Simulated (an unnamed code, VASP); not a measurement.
## ZnSe: VASP beside the unnamed code

```
CELL_PARAMETERS angstrom
4.10200 0.00000 0.00000
0.00000 4.10200 0.00000
0.00000 0.00000 5.25614
ATOMIC_POSITIONS crystal
Zn 0.00000 0.00000 0.00000
Zn 0.50000 0.50000 0.00000
Se 0.00000 0.50000 0.27970
Se 0.50000 0.00000 0.72030
```

Alike in both runs: task single point; functional LDA; k mesh 8 × 8 × 6; occupations gaussian, width 0.05 eV; no spin polarisation.

|  | VASP | unnamed code |
| --- | --- | --- |
| version | VASP 6.6.1 | unnamed code |
| potentials or method | VASP PAW LDA potentials, release 64 (Zn, Se), cutoff 520 eV | scalar-relativistic, plane waves, PAW |
| valence electrons in the cell | 36 | 56 |

VASP gave:

```
gap on the k mesh at the Fermi level (eV)                     : 1.37
least direct gap on the mesh (eV)                             : 1.37
pressure (GPa)                                                : -3.5
traceless stress, the component that is largest in VASP (GPa) : 0.80
rms of the force components (eV/Å)                            : 0.163
```

Problem. Which values does the unnamed code return?

Solution. gap on the k mesh at the Fermi level (eV): 1.36; least direct gap on the mesh (eV): 1.36; pressure (GPa): -3.9; traceless stress, the component that is largest in VASP (GPa): 0.83; rms of the force components (eV/Å): 0.185.

LDA's correlation is that of Perdew and Zunger in VASP and of Perdew and Wang (1992) in the unnamed code. Atom by atom the forces differ by 0.022 eV/Å (rms over components). VASP's potentials hold 36 valence electrons a cell and the unnamed code's 56, so a difference there can come from the potentials and not from the codes.

Run times:

|  | VASP | unnamed code |
| --- | --- | --- |
| wall time | not given | 39 s |
| run on | 1 core | 1 thread |
| processor | Intel Xeon 6975P-C (Granite Rapids) | Arm Neoverse N1 |
| launch command | `mpirun -np 1 vasp_std > vasp.out` | `dft run input.yaml --threads 1 --pin off --max-ram 2048MiB --backend cpu --events-out ev --progress --plain --runs-dir out` |

Each run was timed once on a shared host, so it is rough. A time includes anything else that the run computed. The unnamed code was a development build.
